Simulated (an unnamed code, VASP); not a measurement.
# Two plane-wave programs on Sr

The input INCAR:

```
PREC = Accurate
ENCUT = 520
EDIFF = 1E-6
ISMEAR = -1
SIGMA = 0.1
LREAL = F
LASPH = T
NELM = 60
ALGO = Normal
ISIF = 2
LWAVE = F
LCHARG = F
GGA = CA
NBANDS = 17
```

Contents of KPOINTS:

```
Automatic mesh
0
Gamma
  7 7 7
```

Contents of POSCAR:

```
Sr
1.0
    0.0000000000      4.7818707017      4.7818707017
    4.7818707017      0.0000000000      4.7818707017
    4.7818707017      4.7818707017      0.0000000000
Sr
2
Direct
    0.1250000000      0.1250000000      0.1250000000
    0.8750000000      0.8750000000      0.8750000000
```

Input for the unnamed code:

```yaml
crystal:
  lattice:
    - [0.0, 4.7818707017, 4.7818707017]
    - [4.7818707017, 0.0, 4.7818707017]
    - [4.7818707017, 4.7818707017, 0.0]
  atoms:
    - { symbol: Sr, position: [0.125, 0.125, 0.125] }
    - { symbol: Sr, position: [0.875, 0.875, 0.875] }
hamiltonian:
  xc: lda
  pseudopotentials:
    kind: paw
    paw:
      Sr: "pseudopotentials/Sr.paw"
basis:
  ecutwfc: 420
  fft_grid_basis: typed
kpoints:
  mp_grid: { grid: [7, 7, 7], shift: [0, 0, 0] }
magnetization:
  spin_polarized: false
scf:
  occupations: { method: fermi_dirac, width: 0.1 }
  lower_state_search: "off"
output:
  stress: true
```

Alike in both runs: task single point; functional LDA; k mesh 7 × 7 × 7; occupations fermi-dirac, width 0.1 eV; no spin polarisation.

```csv
,VASP,unnamed code
version,VASP 6.6.1,unnamed code
potentials or method,"VASP PAW LDA potentials, release 64 (Sr_sv)","plane waves (420 eV) with PAW, scalar-relativistic"
plane-wave cutoff (eV),520,420
valence electrons in the cell,20,20
```

|  | VASP | unnamed code | unnamed code less VASP |
| --- | --- | --- | --- |
| pressure (GPa) | -0.3 | -0.3 | +0.01 |

The unnamed code warns that its potentials were made for another functional, while VASP's fit it. LDA's correlation is that of Perdew and Zunger in VASP and of Perdew and Wang (1992) in the unnamed code.

Time and hardware:

- unnamed code: 3.4 s of wall time on 2 threads of an Intel Xeon Platinum 8259CL (Skylake/Cascade Lake), started by `dft run input.yaml --threads 2 --pin off --max-ram 5120MiB --backend cpu --events-out ev --progress --plain --runs-dir out`.

Each time is that of a single run on a shared host, so it is rough. A time includes anything else that the run computed. The unnamed code was a development build. These times show the scale of the cost.
